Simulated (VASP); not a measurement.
# BaTiO3 (R3m) in VASP: relaxation of cell and atoms with LDA

Aim: the relaxation of cell and atoms of BaTiO3 with LDA.

All numbers are computed with VASP 6.6.1; they aren't measurements. Logs are shortened: lines on timing, memory, paths and dates and some standing lists are left out, and cuts for length are marked.

## Step 1: The cell of the first run

It takes space group R3m (No. 160, trigonal). The conventional cell has a = 5.726 Å, b = 5.726 Å, c = 7.070 Å, α = 90.00°, β = 90.00°, γ = 120.00°. Within 3.7 Å of Ba (site symmetry 3m) lie 12 O at 2.78 to 2.98 Å and 8 Ti at 3.43 to 3.64 Å. Ti (site symmetry 3m) has 6 O at 1.87 to 2.21 Å within 2.5 Å. Within 2.5 Å of O (site symmetry m) lie 2 Ti at 1.87 to 2.21 Å.

## Step 2: Relaxation of cell and atoms, LDA

Contents of INCAR:

```
SYSTEM = BaTiO3
PREC = Accurate
ENCUT = 600
EDIFF = 1E-7
ISMEAR = 0
SIGMA = 0.02
LREAL = .False.
LASPH = .True.
NELM = 120
ALGO = Normal
ISIF = 3
LWAVE = .False.
LCHARG = .False.
GGA = CA
IBRION = 2
NSW = 70
EDIFFG = -0.005
GGA_COMPAT = .False.
NELMIN = 4
```

Contents of KPOINTS:

```
Automatic mesh
0
Gamma
  9 9 9
  0 0 0
```

Contents of POSCAR:

```
BaTiO3
1.0
    2.8631729961      1.6530537000      2.3565033098
   -2.8631729961      1.6530537000      2.3565033098
    0.0000000000     -3.3061074001      2.3565033098
Ba Ti O
1 1 3
Direct
   -0.0054045580     -0.0054045580     -0.0054045580
    0.4803536279      0.4803536279      0.4803536279
    0.5112009885      0.5112009885      0.0218489532
    0.0218489532      0.5112009885      0.5112009885
    0.5112009885      0.0218489532      0.5112009885
```

Potentials or basis: VASP PAW LDA potentials, release 64 (Ba_sv, Ti_sv, O).

The run is started by

```bash
$ cat potpaw_LDA.64/Ba_sv/POTCAR potpaw_LDA.64/Ti_sv/POTCAR potpaw_LDA.64/O/POTCAR > POTCAR
$ mpirun -np 1 vasp_std > vasp.out
```

OUTCAR:

```text
SYSTEM = BaTiO3
   PREC = Accurate
   ENCUT = 600
   EDIFF = 1E-7
   ISMEAR = 0
   LREAL = .False.
   LASPH = .True.
   NELM = 120
   ISIF = 3
   GGA = CA
   IBRION = 2
   NSW = 70
   EDIFFG = -0.005
   NELMIN = 4

 ion  position               nearest neighbor table
   1  0.995  0.995  0.995-   3 2.78   4 2.78   5 2.78   4 2.87   5 2.87   5 2.87   4 2.87   3 2.87
                             3 2.87   3 2.98   4 2.98   5 2.98   2 3.43   2 3.48   2 3.48   2 3.48
   2  0.480  0.480  0.480-   4 1.87   5 1.87   3 1.87   5 2.21   4 2.21   3 2.21   1 3.43   1 3.48
                             1 3.48   1 3.48   1 3.54   1 3.54   1 3.54   1 3.64
   3  0.511  0.511  0.022-   2 1.87   2 2.21   1 2.78   1 2.87   1 2.87   1 2.98
   4  0.022  0.511  0.511-   2 1.87   2 2.21   1 2.78   1 2.87   1 2.87   1 2.98
   5  0.511  0.022  0.511-   2 1.87   2 2.21   1 2.78   1 2.87   1 2.87   1 2.98

  LATTYP: Found a trigonal (rhomboedric) cell.
 ALAT       =     4.0599820184
 COS(alpha) =     0.0053347301

  Lattice vectors:

 A1 = (   2.8631729961,   1.6530537000,   2.3565033098)
 A2 = (  -2.8631729961,   1.6530537000,   2.3565033098)
 A3 = (   0.0000000000,  -3.3061074001,   2.3565033098)

Analysis of symmetry for initial positions (statically):
=====================================================================
 Subroutine PRICEL returns:
 Original cell was already a primitive cell.

 Routine SETGRP: Setting up the symmetry group for a
 trigonal (rhombohedral) supercell.

 Subroutine GETGRP returns: Found  6 space group operations
 (whereof  6 operations were pure point group operations)
 out of a pool of 12 trial point group operations.

The static configuration has the point symmetry C_3v.

Analysis of symmetry for dynamics (positions and initial velocities):
=====================================================================
 Subroutine PRICEL returns:
 Original cell was already a primitive cell.

 Routine SETGRP: Setting up the symmetry group for a
 trigonal (rhombohedral) supercell.

 Subroutine GETGRP returns: Found  6 space group operations
 (whereof  6 operations were pure point group operations)
 out of a pool of 12 trial point group operations.

The dynamic configuration has the point symmetry C_3v.

 Subroutine INISYM returns: Found  6 space group operations
 (whereof  6 operations are pure point group operations),
 and found     1 'primitive' translations

----------------------------------------------------------------------------------------

                                     Primitive cell

  volume of cell :      66.9197

  direct lattice vectors                    reciprocal lattice vectors
     2.863172996  1.653053700  2.356503310     0.174631432  0.100823504  0.141452521
    -2.863172996  1.653053700  2.356503310    -0.174631432  0.100823504  0.141452521
     0.000000000 -3.306107400  2.356503310     0.000000000 -0.201647008  0.141452521

  length of vectors
     4.059982018  4.059982018  4.059982018     0.246313482  0.246313482  0.246313482

  position of ions in fractional coordinates (direct lattice)
     0.994595442  0.994595442  0.994595442
     0.480353628  0.480353628  0.480353628
     0.511200989  0.511200989  0.021848953
     0.021848953  0.511200989  0.511200989
     0.511200989  0.021848953  0.511200989

  ion indices of the primitive-cell ions
   primitive index   ion index
                 1           1
                 2           2
                 3           3
                 4           4
                 5           5

----------------------------------------------------------------------------------------

 KPOINTS: Automatic mesh

Automatic generation of k-mesh.
 Grid dimensions read from file:
 generate k-points for:    9    9    9

 Generating k-lattice:

  Cartesian coordinates                     Fractional coordinates (reciprocal lattice)
     0.019403492  0.011202612  0.015716947     0.111111111  0.000000000  0.000000000
    -0.019403492  0.011202612  0.015716947     0.000000000  0.111111111  0.000000000
     0.000000000 -0.022405223  0.015716947     0.000000000  0.000000000  0.111111111

  Length of vectors
     0.027368165  0.027368165  0.027368165

  Shift w.r.t. Gamma in fractional coordinates (k-lattice)
     0.000000000  0.000000000  0.000000000

 Subroutine IBZKPT returns following result:
 ===========================================

 Found     85 irreducible k-points:

 Following reciprocal coordinates:
            Coordinates               Weight
  0.000000  0.000000  0.000000      1.000000
  0.111111  0.000000  0.000000      6.000000
  0.222222  0.000000  0.000000      6.000000
  0.333333  0.000000  0.000000      6.000000
  0.444444  0.000000  0.000000      6.000000
  0.111111  0.111111  0.000000      6.000000
[... 16 lines left out ...]
 -0.333333  0.333333  0.000000      6.000000
  0.444444  0.444444 -0.000000      6.000000
 [... further k-points ...]
   k-points           NKPTS =     85   k-points in BZ     NKDIM =     85   number of bands    NBANDS=     24
   number of dos      NEDOS =    301   number of ions     NIONS =      5
   total plane-waves  NPLWV =  32768
   dimension x,y,z NGX =    32 NGY =   32 NGZ =   32
   dimension x,y,z NGXF=    64 NGYF=   64 NGZF=   64
   ions per type =               1   1   3
   NGX,Y,Z   is equivalent  to a cutoff of  13.10, 13.10, 13.10 a.u.
   NGXF,Y,Z  is equivalent  to a cutoff of  26.21, 26.21, 26.21 a.u.
 SYSTEM =  BaTiO3
   PREC   = accura    normal or accurate (medium, high low for compatibility)
   ISTART =      0    job   : 0-new  1-cont  2-samecut
   ICHARG =      2    charge: 1-file 2-atom 10-const
   ISPIN  =      1    spin polarized calculation?
   LNONCOLLINEAR =      F non collinear calculations
   LSORBIT =      F    spin-orbit coupling
   LASPH  =      T    aspherical Exc in radial PAW
   ENCUT  =  600.0 eV  44.10 Ry    6.64 a.u.   8.11  8.11  8.11*2*pi/ulx,y,z
   NELM   =    120;   NELMIN=  4; NELMDL= -5     # of ELM steps
   EDIFF  = 0.1E-06   stopping-criterion for ELM
   LREAL  =      F    real-space projection
   EDIFFG = -.5E-02   stopping-criterion for IOM
   NSW    =     70    number of steps for IOM
   IBRION =      2    ionic relax: 0-MD 1-quasi-New 2-CG
   NFREE  =      1    steps in history (QN), initial steepest desc. (CG)
   ISIF   =      3    stress and relaxation
   ISYM   =      2    0-nonsym 1-usesym 2-fastsym
   POTIM  = 0.5000    time-step for ionic-motion
   TEBEG  =    0.0;   TEEND  =   0.0 temperature during run
   PSTRESS=    0.0 pullay stress
   NELECT =      40.0000    total number of electrons
   NUPDOWN=      -1.0000    fix difference up-down
   EMIN   =  10.00;   EMAX   =-10.00  energy-range for DOS
   EFERMI =   0.00;   METHOD = LEGACY
   ISMEAR =     0;   SIGMA  =   0.02  broadening in eV -4-tet -1-fermi 0-gaus
   EFERMI_NEDOS =   21; number of points for ismear=-14 and -15
   IALGO  =     38    algorithm
   IMIX   =      4    mixing-type and parameters
     AMIX     =   0.40;   BMIX     =  1.00
     AMIX_MAG =   1.60;   BMIX_MAG =  1.00
  volume/ion in A,a.u.               =      13.38        90.32
  Fermi-wavevector in a.u.,A,eV,Ry     =   1.379040  2.606008 25.874899  1.901751
  Thomas-Fermi vector in A             =   2.504046
   LORBIT       =      0    0 simple, 1 ext, 2 COOP (PROOUT), +10 PAW based schemes
   GGA     = CA    functional components
   LHFCALC =     F    Hartree Fock is set to
   AEXX    =    0.0000 exact exchange contribution
   IVDW    =     0    specifies the selected vdW correction
   LEPSILON=     F    determine dielectric tensor
   LRPA    =     F    only Hartree local field effects (RPA)
 conjugate gradient relaxation of ions
 non-spin polarized calculation
 Gauss-broadening in eV      SIGMA  =   0.02
  energy-cutoff  :      600.00
  volume of cell :       66.92
 maximum number of plane-waves:      2278
   NGX = 17   NGY = 17   NGZ = 17

--------------------------------------- Ionic step        1  -------------------------------------------

 number of electron      39.9999996 magnetization

 Free energy of the ion-electron system (eV)
  ---------------------------------------------------
  ext. energy  EPLUGINS =         0.00000000
  ---------------------------------------------------
  free energy    TOTEN  =       -44.04645018 eV

  energy without entropy =      -44.04645018  energy(sigma->0) =      -44.04645018

------------------------ aborting loop because EDIFF is reached ----------------------------------------

  FORCE on cell =-STRESS in cart. coord.  units (eV):
  Direction    XX          YY          ZZ          XY          YZ          ZX
  --------------------------------------------------------------------------------------
  -------------------------------------------------------------------------------------
  Total       -3.6188723     -3.6188723     -3.5780746      0.0000000      0.0000000      0.0000000
  in kB      -86.6423013    -86.6423013    -85.6655332      0.0000000      0.0000000      0.0000000
  external PRESSURE =     -86.3167120 kB  Pullay stress =       0.0000000 kB
[... 98 lines left out ...]
  FREE ENERGIE OF THE ION-ELECTRON SYSTEM (eV)
  ---------------------------------------------------
  free  energy   TOTEN  =       -44.1409235903 eV

  energy  without entropy=      -44.1409235903  energy(sigma->0) =      -44.14092359

[... ionic steps 4 to 14 ...]

--------------------------------------- Ionic step       15  -------------------------------------------

 number of electron      40.0000016 magnetization

------------------------ aborting loop because EDIFF is reached ----------------------------------------

  FORCE on cell =-STRESS in cart. coord.  units (eV):
  Direction    XX          YY          ZZ          XY          YZ          ZX
  --------------------------------------------------------------------------------------
  -------------------------------------------------------------------------------------
  Total        0.0372745      0.0372745      0.0212660      0.0000000     -0.0000000     -0.0000000
  in kB        0.9621280      0.9621280      0.5489162      0.0000000     -0.0000000     -0.0000000
  external PRESSURE =       0.8243908 kB  Pullay stress =       0.0000000 kB
[... 63 lines left out ...]
  energy  without entropy=      -44.1836119011  energy(sigma->0) =      -44.18361190

--------------------------------------- Ionic step       17  -------------------------------------------

 number of electron      40.0000016 magnetization

 Free energy of the ion-electron system (eV)
  ---------------------------------------------------
  ext. energy  EPLUGINS =         0.00000000
  ---------------------------------------------------
  free energy    TOTEN  =       -44.18361626 eV

  energy without entropy =      -44.18361626  energy(sigma->0) =      -44.18361626

 E-fermi :   3.9283     XC(G=0): -11.8948

 val. band max:        3.7066121979   @ k =   0.4444   0.4444   0.4444
 cond. band min:       5.7985428226   @ k =   0.0000   0.0000   0.0000
 fundamental gap:      2.0919306247
 Fermi energy:         3.9282764272

 k-point     1 :       0.0000    0.0000    0.0000
  band No.  band energies     occupation
      1     -51.8396      2.00000
      2     -28.4970      2.00000
      3     -28.4970      2.00000
      4     -28.4912      2.00000
      5     -20.8340      2.00000
      6     -12.8725      2.00000
[... 637 lines left out ...]
     23       7.8809      0.00000
     24       8.9444      0.00000

 [... further k-points ...]

------------------------ aborting loop because EDIFF is reached ----------------------------------------

  FORCE on cell =-STRESS in cart. coord.  units (eV):
  Direction    XX          YY          ZZ          XY          YZ          ZX
  --------------------------------------------------------------------------------------
  -------------------------------------------------------------------------------------
  Total        0.0043050      0.0043050     -0.0035054      0.0000000      0.0000000      0.0000000
  in kB        0.1110704      0.1110704     -0.0904417      0.0000000      0.0000000      0.0000000
  external PRESSURE =       0.0438997 kB  Pullay stress =       0.0000000 kB
[... 20 lines left out ...]
  FREE ENERGIE OF THE ION-ELECTRON SYSTEM (eV)
  ---------------------------------------------------
  free  energy   TOTEN  =       -44.1836162552 eV

  energy  without entropy=      -44.1836162552  energy(sigma->0) =      -44.18361626

 reached required accuracy - stopping structural energy minimisation
```

Run time: 32 min. Hardware: 1 thread of Oxide Virtual Turin-like, shared host; peak memory 0.27 GiB.

Results:

| Property | Result |
| --- | --- |
| Free energy | -44.1836 eV |
| Relaxed volume | 12.42 Å³/atom |
| Relaxed cell | a = 3.960 Å, b = 3.960 Å, c = 3.960 Å, α = 89.93°, β = 89.93°, γ = 89.93° |
| Space group after relaxing (to 0.1 Å) | R3m (No. 160) |
| Energy gained by relaxing | 27.4 meV/atom |
| Ionic steps | 17 |
| Pressure after relaxing | 0.0 GPa |
| Band gap on the k mesh | 2.09 eV (least direct gap 2.30 eV) |

The path:
```tsv
step	energy change (eV)	largest force (eV/Å)	pressure (GPa)	volume (Å³)
1	0.0000	0.1056	-8.63	66.92
2	0.0262	1.5209	11.40	60.18
3	-0.0945	0.6319	-0.30	63.62
4	-0.1235	0.2991	0.09	62.77
5	-0.1296	0.1979	0.83	62.07
6	-0.1334	0.1226	-0.97	62.55
7	-0.1335	0.1274	-0.85	62.52
8	-0.1365	0.0510	-0.20	62.27
9	-0.1367	0.0399	0.01	62.19
10	-0.1370	0.0237	0.00	62.16
11	-0.1371	0.0192	-0.01	62.14
12	-0.1371	0.0121	-0.04	62.13
13	-0.1372	0.0070	-0.06	62.12
14	-0.1372	0.0072	-0.05	62.12
15	-0.1372	0.0064	0.08	62.07
16	-0.1372	0.0068	0.02	62.09
17	-0.1372	0.0015	0.00	62.10
```

Final structure:
```
CELL_PARAMETERS angstrom
2.79851 1.61572 2.28896
-2.79851 1.61572 2.28896
0.00000 -3.23145 2.28896
ATOMIC_POSITIONS crystal
Ba 0.99961 0.99961 0.99961
Ti 0.49056 0.49056 0.49056
O 0.50815 0.50815 0.01275
O 0.01275 0.50815 0.50815
O 0.50815 0.01275 0.50815
```

Caveat: spin-orbit coupling is left out, which moves the levels of the heavy elements. LDA usually gives volumes a few per cent too small.
